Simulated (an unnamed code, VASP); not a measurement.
One calculation of Li, two programs

Contents of INCAR:

```
PREC = Accurate
ENCUT = 520
EDIFF = 1E-7
ISMEAR = -1
SIGMA = 0.08
LREAL = F
LASPH = T
NELM = 60
ALGO = Normal
ISIF = 2
LWAVE = F
LCHARG = F
NBANDS = 12
```

Contents of KPOINTS:

```
Automatic mesh
0
Gamma
  12 12 12
```

File POSCAR:

```
Li
1.0
    1.5188472484      0.8769068677      7.4333932688
   -1.5188472484      0.8769068677      7.4333932688
    0.0000000000     -1.7538137355      7.4333932688
Li
3
Direct
    0.0000000000      0.0000000000      0.0000000000
    0.2220000000      0.2220000000      0.2220000000
    0.7780000000      0.7780000000      0.7780000000
```

Input for the unnamed code:

```yaml
crystal:
  lattice:
    - [1.5188472484, 0.8769068677, 7.4333932688]
    - [-1.5188472484, 0.8769068677, 7.4333932688]
    - [0.0, -1.7538137355, 7.4333932688]
  atoms:
    - { symbol: Li, position: [0.0, 0.0, 0.0] }
    - { symbol: Li, position: [0.222, 0.222, 0.222] }
    - { symbol: Li, position: [0.778, 0.778, 0.778] }
kpoints:
  mp_grid: { grid: [12, 12, 12] }
  band_path:
    path:
      - [0.0, 0.0, 0.0]
      - [0.5, 0.5, 0.5]
      - [0.824055609, 0.175944391, 0.5]
      - [0.5, -0.175944391, 0.175944391]
      - [0.5, 0.0, 0.0]
      - [0.0, 0.0, 0.0]
      - [0.3379721955, -0.3379721955, 0.0]
      - [0.6620278045, 0.0, 0.3379721955]
      - [0.5, 0.0, 0.5]
    npoints: 5
scf:
  occupations: { method: fermi_dirac, width: 0.08 }
hamiltonian:
  xc: lda
  pseudopotentials: { kind: all_electron, lapw: { basis_error: 0.001 } }
output:
  forces: true
  stress: true
  eigenvalues: true
```

Change from the starting cell: volume scaled by 0.94.

Alike in both runs: task single point; functional LDA; k mesh 12 × 12 × 12; occupations fermi-dirac, width 0.08 eV; no spin polarisation.

|  | VASP | unnamed code |
| --- | --- | --- |
| version | VASP 6.6.1 | unnamed code |
| potentials or method | VASP PAW LDA potentials, release 64 (Li_sv), cutoff 520 eV | all-electron LAPW, scalar-relativistic |

|  | VASP | unnamed code | unnamed code less VASP |
| --- | --- | --- | --- |
| rms of the force components (eV/Å) | 0.005 | 0.005 | 0.0000 |

LDA's correlation is that of Perdew and Zunger in VASP and of Perdew and Wang (1992) in the unnamed code. Atom by atom the forces differ by 0.000 eV/Å (rms over components). The unnamed code ran all-electron here, and VASP with PAW potentials.

Noted on VASP's run: the cutoff is under 1.25 times that of the potentials, so the pressure is a little rough.

How long it took:

|  | unnamed code | VASP |
| --- | --- | --- |
| wall time | 6.2 s | not given |
| run on | 1 thread | 1 core |
| processor | Arm Neoverse V2 | Intel Xeon 8259CL |
| launch command | `dft run input.yaml --threads 1 --pin off --max-ram 4096MiB --backend cpu --events-out ev --progress --plain --runs-dir out` | `mpirun -np 1 vasp_std > vasp.out` |

Each run was timed once on a host shared with other jobs, which can slow it. A time includes anything else that the run computed. The unnamed code was a development build. These times show the scale of the cost.
